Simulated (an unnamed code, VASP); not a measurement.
# Pb in VASP and in the unnamed code

File INCAR:

```
SYSTEM = Pb
PREC     = Accurate       ! precision mode
ENCUT    = 600            ! plane-wave cutoff, eV
EDIFF    = 1E-6           ! SCF threshold, eV
ISMEAR   = -1             ! smearing method
SIGMA    = 0.05           ! smearing width, eV
LREAL    = .False.        ! projectors in reciprocal space
LASPH    = .True.         ! aspherical terms in the spheres
NELM     = 60             ! most SCF steps
ALGO     = Normal         ! electronic algorithm
ISIF     = 3              ! what is computed and relaxed
LWAVE    = .False.        ! write WAVECAR
LCHARG   = .False.        ! write CHGCAR
GGA      = CA             ! functional
IBRION   = 2              ! ionic algorithm
NSW      = 60             ! ionic steps
EDIFFG   = -0.005         ! ionic threshold
```

The input KPOINTS:

```
Automatic mesh
0
Gamma
  14 14 8
  0 0 0
```

POSCAR

```
Pb
1.0
    3.4564023515      0.0000000000      0.0000000000
   -1.7282011757      2.9933322421      0.0000000000
    0.0000000000      0.0000000000      5.5993718094
Pb
2
Direct
    0.3333333333      0.6666666667      0.2500000000
    0.6666666667      0.3333333333      0.7500000000
```

Input for the unnamed code:

```yaml
crystal:
  lattice:
    - [3.4564023515, 0.0, 0.0]
    - [-1.7282011757, 2.9933322421, 0.0]
    - [0.0, 0.0, 5.5993718094]
  atoms:
    - { symbol: Pb, position: [0.3333333333, 0.6666666667, 0.25] }
    - { symbol: Pb, position: [0.6666666667, 0.3333333333, 0.75] }
kpoints:
  mp_grid: { grid: [14, 14, 8] }
scf:
  occupations: { method: fermi_dirac, width: 0.05 }
hamiltonian:
  xc: lda
  pseudopotentials: { kind: paw }
output:
  forces: true
  stress: true
  write_density: true
  write_potential: true
  elf: true
  volumetric_format: npy
relax:
  f_tol: 0.005
  max_steps: 40
  cell: {}
```

Alike in both runs: task relaxation of cell and atoms; functional LDA; k mesh 14 × 14 × 8; occupations fermi-dirac, width 0.05 eV; no spin polarisation.

|  | VASP | unnamed code |
| --- | --- | --- |
| version | VASP 6.6.1 | unnamed code |
| potentials or method | VASP PAW LDA potentials, release 64 (Pb_d) | PAW with the unnamed code's default frozen-core files, scalar-relativistic |
| plane-wave cutoff (eV) | 600 | 420 |
| valence electrons in the cell | 28 | 28 |

The unnamed code gave:

| Property | Result |
| --- | --- |
| relaxed volume (Å³/atom) | 28.83 |
| relaxed length of the cell vector where the two differ most in proportion (Å) | 3.417 |

Task: Which values does VASP return?

Result: Relaxed volume (Å³/atom): 28.91; relaxed length of the cell vector where the two differ most in proportion (Å): 3.420.

LDA's correlation is that of Perdew and Zunger in VASP and of Perdew and Wang (1992) in the unnamed code.

Spin-orbit coupling is off throughout.

How long it took:

|  | VASP | unnamed code |
| --- | --- | --- |
| wall time | not given | 24 s |
| run on | 1 core | 1 thread |
| processor | Intel Xeon 6975P-C (Granite Rapids) | Arm Neoverse V2 |
| launch command | `mpirun -np 1 vasp_std > vasp.out` | `dft run input.yaml --threads 1 --pin off --max-ram 3072MiB --backend cpu --events-out ev --progress --plain --runs-dir out` |

Each run was timed once on a host shared with other jobs, which can slow it. The unnamed code's time covers its whole relaxation, of 5 steps. The unnamed code was a development build. These times show the scale of the cost.
